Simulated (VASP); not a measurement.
# TmP2 (P6/mmm) in VASP: single point with PBE

Aim: the single point of TmP2 with PBE.

All numbers are computed with VASP 6.6.1; they aren't measurements. Logs are shortened: lines on timing, memory, paths and dates and some standing lists are left out, and cuts for length are marked.

## 1. The cell of the first run

The structure is hexagonal, space group P6/mmm (No. 191). The conventional cell has a = 4.147 Å, b = 4.147 Å, c = 3.656 Å, α = 90.00°, β = 90.00°, γ = 120.00°. Tm (site symmetry 6/mmm) has 12 P at 3.01 Å and 8 Tm at 3.66 to 4.15 Å within 4.2 Å. P (site symmetry -6m2) has 3 P at 2.39 Å and 6 Tm at 3.01 Å within 3.2 Å.

The cell was generated, and may not be a known phase.

## 2. Single point, PBE

INCAR

```
PREC = Accurate
ENCUT = 520
EDIFF = 1E-6
ISMEAR = 0
SIGMA = 0.1
LREAL = False
LASPH = True
NELM = 80
ALGO = Normal
ISIF = 2
LWAVE = False
LCHARG = False
GGA = PE
NBANDS = 24
```

KPOINTS

```
regular mesh
0
Gamma
  12 12 14
```

POSCAR

```
TmP2
1.0
    4.1473266384      0.0000000000      0.0000000000
   -2.0736633192      3.5916902266      0.0000000000
    0.0000000000      0.0000000000      3.6562810386
Tm P
1 2
Direct
    0.0000000000      0.0000000000      0.0000000000
    0.3333333333      0.6666666667      0.5000000000
    0.6666666667      0.3333333333      0.5000000000
```

Potentials or basis: VASP PAW PBE potentials, release 64 (Tm, P).

Run with:

```bash
cat potpaw_PBE.64/Tm/POTCAR potpaw_PBE.64/P/POTCAR > POTCAR
mpirun -np 1 vasp_std > vasp.out
```

OUTCAR:

```text
PREC = Accurate
   ENCUT = 520
   EDIFF = 1E-6
   ISMEAR = 0
   LREAL = False
   LASPH = True
   NELM = 80
   ISIF = 2
   GGA = PE

 ion  position               nearest neighbor table
   1  0.000  0.000  0.000-   2 3.01   3 3.01   2 3.01   3 3.01   2 3.01   2 3.01   3 3.01   3 3.01
                             3 3.01   3 3.01   2 3.01   2 3.01
   2  0.333  0.667  0.500-   3 2.39   3 2.39   3 2.39   1 3.01   1 3.01   1 3.01   1 3.01   1 3.01
                             1 3.01
   3  0.667  0.333  0.500-   2 2.39   2 2.39   2 2.39   1 3.01   1 3.01   1 3.01   1 3.01   1 3.01
                             1 3.01

  LATTYP: Found a hexagonal cell.
 ALAT       =     4.1473266384
 C/A-ratio  =     0.8815994874

  Lattice vectors:

 A1 = (   4.1473266384,   0.0000000000,   0.0000000000)
 A2 = (  -2.0736633192,   3.5916902266,   0.0000000000)
 A3 = (   0.0000000000,   0.0000000000,   3.6562810386)

Analysis of symmetry for initial positions (statically):
=====================================================================
 Subroutine PRICEL returns:
 Original cell was already a primitive cell.

 Routine SETGRP: Setting up the symmetry group for a
 hexagonal supercell.

 Subroutine GETGRP returns: Found 24 space group operations
 (whereof 24 operations were pure point group operations)
 out of a pool of 24 trial point group operations.

The static configuration has the point symmetry D_6h.

Analysis of symmetry for dynamics (positions and initial velocities):
=====================================================================
 Subroutine PRICEL returns:
 Original cell was already a primitive cell.

 Routine SETGRP: Setting up the symmetry group for a
 hexagonal supercell.

 Subroutine GETGRP returns: Found 24 space group operations
 (whereof 24 operations were pure point group operations)
 out of a pool of 24 trial point group operations.

The dynamic configuration has the point symmetry D_6h.

 Subroutine INISYM returns: Found 24 space group operations
 (whereof 24 operations are pure point group operations),
 and found     1 'primitive' translations

----------------------------------------------------------------------------------------

                                     Primitive cell

  volume of cell :      54.4636

  direct lattice vectors                    reciprocal lattice vectors
     4.147326638  0.000000000  0.000000000     0.241119180  0.139210224  0.000000000
    -2.073663319  3.591690227  0.000000000     0.000000000  0.278420447  0.000000000
     0.000000000  0.000000000  3.656281039     0.000000000  0.000000000  0.273501952

  length of vectors
     4.147326638  4.147326638  3.656281039     0.278420447  0.278420447  0.273501952

  position of ions in fractional coordinates (direct lattice)
     0.000000000  0.000000000  0.000000000
     0.333333333  0.666666667  0.500000000
     0.666666667  0.333333333  0.500000000

  ion indices of the primitive-cell ions
   primitive index   ion index
                 1           1
                 2           2
                 3           3

----------------------------------------------------------------------------------------

 KPOINTS: regular mesh

Automatic generation of k-mesh.
 Grid dimensions read from file:
 generate k-points for:   12   12   14

 Generating k-lattice:

  Cartesian coordinates                     Fractional coordinates (reciprocal lattice)
     0.020093265  0.011600852  0.000000000     0.083333333  0.000000000  0.000000000
     0.000000000  0.023201704  0.000000000     0.000000000  0.083333333  0.000000000
     0.000000000  0.000000000  0.019535854     0.000000000  0.000000000  0.071428571

  Length of vectors
     0.023201704  0.023201704  0.019535854

  Shift w.r.t. Gamma in fractional coordinates (k-lattice)
     0.000000000  0.000000000  0.000000000

 Subroutine IBZKPT returns following result:
 ===========================================

 Found    152 irreducible k-points:

 Following reciprocal coordinates:
            Coordinates               Weight
  0.000000  0.000000  0.000000      1.000000
  0.083333  0.000000  0.000000      6.000000
  0.166667  0.000000  0.000000      6.000000
  0.250000  0.000000  0.000000      6.000000
  0.333333  0.000000  0.000000      6.000000
  0.416667  0.000000  0.000000      6.000000
[... 16 lines left out ...]
  0.250000  0.000000  0.071429     12.000000
  0.333333  0.000000  0.071429     12.000000
 [... further k-points ...]
   k-points           NKPTS =    152   k-points in BZ     NKDIM =    152   number of bands    NBANDS=     24
   number of dos      NEDOS =    301   number of ions     NIONS =      3
   total plane-waves  NPLWV =  28672
   dimension x,y,z NGX =    32 NGY =   32 NGZ =   28
   dimension x,y,z NGXF=    64 NGYF=   64 NGZF=   56
   ions per type =               1   2
   NGX,Y,Z   is equivalent  to a cutoff of  12.83, 12.83, 12.73 a.u.
   NGXF,Y,Z  is equivalent  to a cutoff of  25.65, 25.65, 25.46 a.u.
 SYSTEM =  unknown system
   PREC   = accura    normal or accurate (medium, high low for compatibility)
   ISTART =      0    job   : 0-new  1-cont  2-samecut
   ICHARG =      2    charge: 1-file 2-atom 10-const
   ISPIN  =      1    spin polarized calculation?
   LNONCOLLINEAR =      F non collinear calculations
   LSORBIT =      F    spin-orbit coupling
   LASPH  =      T    aspherical Exc in radial PAW
   ENCUT  =  520.0 eV  38.22 Ry    6.18 a.u.   7.71  7.71  6.80*2*pi/ulx,y,z
   NELM   =     80;   NELMIN=  2; NELMDL= -5     # of ELM steps
   EDIFF  = 0.1E-05   stopping-criterion for ELM
   LREAL  =      F    real-space projection
   EDIFFG = 0.1E-04   stopping-criterion for IOM
   NSW    =      0    number of steps for IOM
   IBRION =     -1    ionic relax: 0-MD 1-quasi-New 2-CG
   NFREE  =      0    steps in history (QN), initial steepest desc. (CG)
   ISIF   =      2    stress and relaxation
   ISYM   =      2    0-nonsym 1-usesym 2-fastsym
   POTIM  = 0.5000    time-step for ionic-motion
   TEBEG  =    0.0;   TEEND  =   0.0 temperature during run
   PSTRESS=    0.0 pullay stress
   NELECT =      33.0000    total number of electrons
   NUPDOWN=      -1.0000    fix difference up-down
   EMIN   =  10.00;   EMAX   =-10.00  energy-range for DOS
   EFERMI =   0.00;   METHOD = LEGACY
   ISMEAR =     0;   SIGMA  =   0.10  broadening in eV -4-tet -1-fermi 0-gaus
   EFERMI_NEDOS =   21; number of points for ismear=-14 and -15
   IALGO  =     38    algorithm
   IMIX   =      4    mixing-type and parameters
     AMIX     =   0.40;   BMIX     =  1.00
     AMIX_MAG =   1.60;   BMIX_MAG =  1.00
  volume/ion in A,a.u.               =      18.15       122.51
  Fermi-wavevector in a.u.,A,eV,Ry     =   1.385300  2.617838 26.110353  1.919057
  Thomas-Fermi vector in A             =   2.509723
   LORBIT       =      0    0 simple, 1 ext, 2 COOP (PROOUT), +10 PAW based schemes
   GGA     = PE    functional components
   LHFCALC =     F    Hartree Fock is set to
   AEXX    =    0.0000 exact exchange contribution
   IVDW    =     0    specifies the selected vdW correction
   LEPSILON=     F    determine dielectric tensor
   LRPA    =     F    only Hartree local field effects (RPA)
 non-spin polarized calculation
 Gauss-broadening in eV      SIGMA  =   0.10
  energy-cutoff  :      520.00
  volume of cell :       54.46
 maximum number of plane-waves:      1490
 NGX is ok and might be reduce to    32

 number of electron      33.0000017 magnetization

 Free energy of the ion-electron system (eV)
  ---------------------------------------------------
  ext. energy  EPLUGINS =         0.00000000
  ---------------------------------------------------
  free energy    TOTEN  =       -16.65683736 eV

  energy without entropy =      -16.60708959  energy(sigma->0) =      -16.63196348

 E-fermi :   6.3479     XC(G=0): -11.1971

 val. band max:        6.3454366166   @ k =   0.2500   0.1667   0.2143
 cond. band min:       6.3504910858   @ k =   0.0833   0.0833   0.5000
 fundamental gap:      0.0050544692
 Fermi energy:         6.3479062894

 k-point     1 :       0.0000    0.0000    0.0000
  band No.  band energies     occupation
      1     -43.2358      2.00000
      2     -16.5700      2.00000
      3     -16.5700      2.00000
      4     -16.5387      2.00000
      5      -7.8776      2.00000
      6       0.6088      2.00000
[... 16 lines left out ...]
     23      10.8683      0.00000
     24      11.8041      0.00000

 k-point     2 :       0.0833    0.0000    0.0000
  band No.  band energies     occupation
      1     -43.2356      2.00000
      2     -16.5812      2.00000
      3     -16.5723      2.00000
      4     -16.5374      2.00000
      5      -7.7954      2.00000
      6      -0.2587      2.00000
[... 16 lines left out ...]
     23      10.8998      0.00000
     24      11.7382      0.00000

 k-point     3 :       0.1667    0.0000    0.0000
  band No.  band energies     occupation
      1     -43.2350      2.00000
      2     -16.6114      2.00000
      3     -16.5783      2.00000
      4     -16.5339      2.00000
      5      -7.5541      2.00000
      6      -1.3515      2.00000
[... 16 lines left out ...]
     23      11.1979      0.00000
     24      11.7208      0.00000
[... 514 lines left out ...]
 k-point    23 :       0.2500    0.0000    0.0714
  band No.  band energies     occupation
      1     -43.2338      2.00000
      2     -16.6495      2.00000
      3     -16.5848      2.00000
      4     -16.5445      2.00000
      5      -7.1377      2.00000
      6      -2.3579      2.00000
[... 16 lines left out ...]
     23      11.5302      0.00000
     24      12.4201      0.00000

 k-point    24 :       0.3333    0.0000    0.0714
  band No.  band energies     occupation
      1     -43.2330      2.00000
      2     -16.6884      2.00000
      3     -16.5930      2.00000
      4     -16.5392      2.00000
      5      -6.6458      2.00000
      6      -3.3005      2.00000
[... 16 lines left out ...]
     23      11.7817      0.00000
     24      12.7255      0.00000

 [... further k-points ...]

------------------------ aborting loop because EDIFF is reached ----------------------------------------

  FORCE on cell =-STRESS in cart. coord.  units (eV):
  Direction    XX          YY          ZZ          XY          YZ          ZX
  --------------------------------------------------------------------------------------
  -------------------------------------------------------------------------------------
  Total       -0.3682021     -0.3682021      0.6584816      0.0000000      0.0000000      0.0000000
  in kB      -10.8315393    -10.8315393     19.3707980      0.0000000      0.0000000      0.0000000
  external PRESSURE =      -0.7640935 kB  Pullay stress =       0.0000000 kB

 VOLUME and BASIS-vectors are now :
 -----------------------------------------------------------------------------
  energy-cutoff  :      520.00
  volume of cell :       54.46
      direct lattice vectors                 reciprocal lattice vectors
     4.147326638  0.000000000  0.000000000     0.241119180  0.139210224  0.000000000
    -2.073663319  3.591690227  0.000000000     0.000000000  0.278420447  0.000000000
     0.000000000  0.000000000  3.656281039     0.000000000  0.000000000  0.273501952

 POSITION                                       TOTAL-FORCE (eV/Angst)
 -----------------------------------------------------------------------------------
      0.00000      0.00000      0.00000        -0.000000      0.000000      0.000000
     -0.00000      2.39446      1.82814         0.000000     -0.000000     -0.000000
      2.07366      1.19723      1.82814        -0.000000      0.000000      0.000000
 -----------------------------------------------------------------------------------
    total drift:                                0.000000     -0.000000      0.000000

  FREE ENERGIE OF THE ION-ELECTRON SYSTEM (eV)
  ---------------------------------------------------
  free  energy   TOTEN  =       -16.6568373583 eV

  energy  without entropy=      -16.6070895943  energy(sigma->0) =      -16.63196348
```

Run time: 6.6 min. Hardware: 1 thread of AMD EPYC 9R45 (Zen 5), shared host; peak memory 0.31 GiB.

What came out:

```yaml
Free_energy: -16.6568 eV
Pressure: -0.1 GPa
Band_gap_on_the_k_mesh: zero (an odd number of electrons rules out a gap without spin polarisation)
```

Levels at points of the mesh, in eV from the Fermi level:
| k point | band 14 | band 15 | band 16 | band 17 | band 18 | band 19 | band 20 | band 21 |
| --- | --- | --- | --- | --- | --- | --- | --- | --- |
| (0.00, 0.00, 0.00) | -0.28 | -0.12 | -0.09 | 0.03 | 0.57 | 0.57 | 2.93 | 3.46 |
| (0.50, 0.00, 0.00) | -0.16 | -0.16 | -0.11 | 0.68 | 2.67 | 2.91 | 3.29 | 3.40 |
| (0.00, 0.00, 0.50) | -0.17 | -0.17 | -0.12 | -0.12 | -0.12 | 0.99 | 1.55 | 1.55 |
| (0.50, 0.00, 0.50) | -0.19 | -0.17 | -0.14 | -0.13 | 3.87 | 4.05 | 4.50 | 4.66 |

Caveat: spin-orbit coupling is left out, which moves the levels of the heavy elements; an odd number of electrons without spin polarisation forces a metal; a magnetic or distorted state may lie lower; semilocal functionals describe open f shells poorly, which spoils levels, moments and volumes. Spin polarisation is off, so any magnetic state and its effect on volume and gap are missing.
